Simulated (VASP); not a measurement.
A run of VASP 6.6.1 is set up as follows.

The input INCAR:

```
  PREC = Accurate
  ENCUT = 600
  EDIFF = 1E-6
  ISMEAR = 0
  SIGMA = 0.15
  LREAL = False
  LASPH = True
  NELM = 120
  ALGO = Normal
  ISIF = 2
  LWAVE = False
  LCHARG = True
  GGA = PE
  LELF = True
  LVHAR = True
  NBANDS = 31
  GGA_COMPAT = False
```

Contents of KPOINTS:

```
regular mesh
0
Gamma
  4 4 3
```

File POSCAR:

```
Ga2SnO
1.0
    3.8150039614      0.0000000000      0.0000000000
    0.0000000000      3.8150039614      0.0000000000
    0.0000000000      0.0000000000      5.1934562205
Ga Sn O
2 1 1
Direct
    0.0000000000      0.0000000000      0.0000000000
    0.5000000000      0.5000000000      0.5000000000
    0.5000000000      0.5000000000      0.0000000000
    0.0000000000      0.0000000000      0.5000000000
```

Potentials or basis: VASP PAW PBE potentials, release 64 (Ga_d, Sn_d, O).

Run with:

```bash
$ cat potpaw_PBE.64/Ga_d/POTCAR potpaw_PBE.64/Sn_d/POTCAR potpaw_PBE.64/O/POTCAR > POTCAR
$ mpirun -np 1 vasp_std > vasp.out
```

Predict the pressure.

0.2 GPa.

Estimate the band gap on the k mesh.

zero (bands 23 and 24 overlap by 2.69 eV).

Stress tensor (GPa, compression positive):
```
0.07 0.00 0.00
0.00 0.07 0.00
0.00 0.00 0.36
```

Caveat: the k points lie up to 0.41 Å⁻¹ apart, too coarse for converged energies and pressures of a metal; spin-orbit coupling is left out, which moves the levels of the heavy elements.

The PBE single point behind this (4 atoms in its input) took 23 s on one MPI rank of Intel Xeon 8481C. The host was shared with other jobs, which can slow a run.
